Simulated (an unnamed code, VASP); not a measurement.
**CaF2 in VASP and in the unnamed code**

File INCAR:

```
  PREC = Accurate
  ENCUT = 600
  EDIFF = 1E-6
  ISMEAR = 0
  SIGMA = 0.05
  LREAL = F
  LASPH = T
  NELM = 120
  ALGO = Normal
  ISIF = 2
  LWAVE = F
  LCHARG = F
  GGA = PS
  NBANDS = 19
  GGA_COMPAT = F
```

KPOINTS

```
regular mesh
0
Gamma
  8 8 8
```

Contents of POSCAR:

```
CaF2
1.0
    0.0000000000      2.7103819535      2.6832781340
    2.7103819535      0.0000000000      2.6832781340
    2.7103819535      2.7103819535      0.0000000000
Ca F
1 2
Direct
    0.0000000000      0.0000000000      0.0000000000
    0.2500000000      0.2500000000      0.2500000000
    0.7500000000      0.7500000000      0.7500000000
```

Input for the unnamed code:

```yaml
crystal:
  lattice:
    - [0.0, 2.7103819535, 2.683278134]
    - [2.7103819535, 0.0, 2.683278134]
    - [2.7103819535, 2.7103819535, 0.0]
  atoms:
    - { symbol: Ca, position: [0.0, 0.0, 0.0] }
    - { symbol: F, position: [0.25, 0.25, 0.25] }
    - { symbol: F, position: [0.75, 0.75, 0.75] }
basis:
  ecutwfc: 420
kpoints:
  mp_grid: { grid: [8, 8, 8] }
hamiltonian:
  xc: pbesol
scf:
  occupations: { method: gaussian, width: 0.05 }
output:
  forces: true
  stress: true
  eigenvalues: true
```

Change from the starting cell: strain -0.0100 x Voigt [0, 0, 1, 0, 0, 0], atoms carried along.

Alike in both runs: task single point; functional PBEsol; k mesh 8 × 8 × 8; occupations gaussian, width 0.05 eV; no spin polarisation.

|  | VASP | unnamed code |
| --- | --- | --- |
| version | VASP 6.6.1 | unnamed code |
| potentials or method | VASP PAW PBE potentials, release 64 (Ca_sv, F), cutoff 600 eV | scalar-relativistic, plane waves, PAW |
| valence electrons in the cell | 24 | 24 |

|  | VASP | unnamed code | unnamed code less VASP |
| --- | --- | --- | --- |
| gap on the k mesh at the Fermi level (eV) | 7.24 | 7.26 | +0.022 |
| least direct gap on the mesh (eV) | 7.50 | 7.52 | +0.021 |
| pressure (GPa) | 1.2 | 0.9 | -0.31 |
| traceless stress, the component that is largest in VASP (GPa) | 0.80 | 0.81 | +0.009 |

VASP's potentials were made for PBE, not for PBEsol.

Cost of the runs:

|  | VASP | unnamed code |
| --- | --- | --- |
| wall time | not given | 0.63 s |
| run on | 1 core | 1 thread |
| processor | Intel Xeon Platinum 8259CL (Skylake/Cascade Lake) | AMD EPYC 9R45 (Zen 5) |
| launch command | `mpirun -np 1 vasp_std > vasp.out` | `dft run input.yaml --threads 1 --pin off --max-ram 2560MiB --backend cpu --events-out ev --progress --plain --runs-dir out` |

Each run was timed once on a host shared with other jobs, which can slow it. A time includes anything else that the run computed. The unnamed code was a development build.
